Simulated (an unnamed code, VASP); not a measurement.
## CdS in VASP and in the unnamed code

```
CELL_PARAMETERS angstrom
0.00000 2.91650 2.91650
2.91650 0.00000 2.91650
2.91650 2.91650 0.00000
ATOMIC_POSITIONS crystal
Cd 0.00000 0.00000 0.00000
S 0.25000 0.25000 0.25000
```

Alike in both runs: task relaxation of cell and atoms; functional HSE06; k mesh 6 × 6 × 6; occupations gaussian, width 0.02 eV; no spin polarisation.

|  | VASP | unnamed code |
| --- | --- | --- |
| version | VASP 6.6.1 | unnamed code |
| potentials or method | VASP PAW PBE potentials, release 64 (Cd, S) | scalar-relativistic, plane waves, PAW |
| plane-wave cutoff (eV) | 600 | 420 |
| valence electrons in the cell | 18 | 26 |

The unnamed code gave:

```
gap on the k mesh at the Fermi level, each at its own relaxed structure (eV)  : 2.10
relaxed volume (Å³/atom)                                                      : 25.50
relaxed length of the cell vector where the two differ most in proportion (Å) : 4.162
```

Problem. What did VASP give for the same quantities?

Solution. gap on the k mesh at the Fermi level, each at its own relaxed structure (eV): 2.09; relaxed volume (Å³/atom): 25.60; relaxed length of the cell vector where the two differ most in proportion (Å): 4.168.

VASP's potentials hold 18 valence electrons a cell and the unnamed code's 26, so a difference there can come from the potentials and not from the codes.

How long it took:

- unnamed code: 31 s of wall time on 4 threads of an Arm Neoverse V2, started by `dft run input.yaml --threads 4 --pin off --max-ram 10240MiB --backend cpu --events-out ev --progress --plain --runs-dir out`.

Each time is that of a single run on a host shared with other jobs, which can slow it. The unnamed code's time covers its whole relaxation, of 3 steps. The unnamed code was a development build.
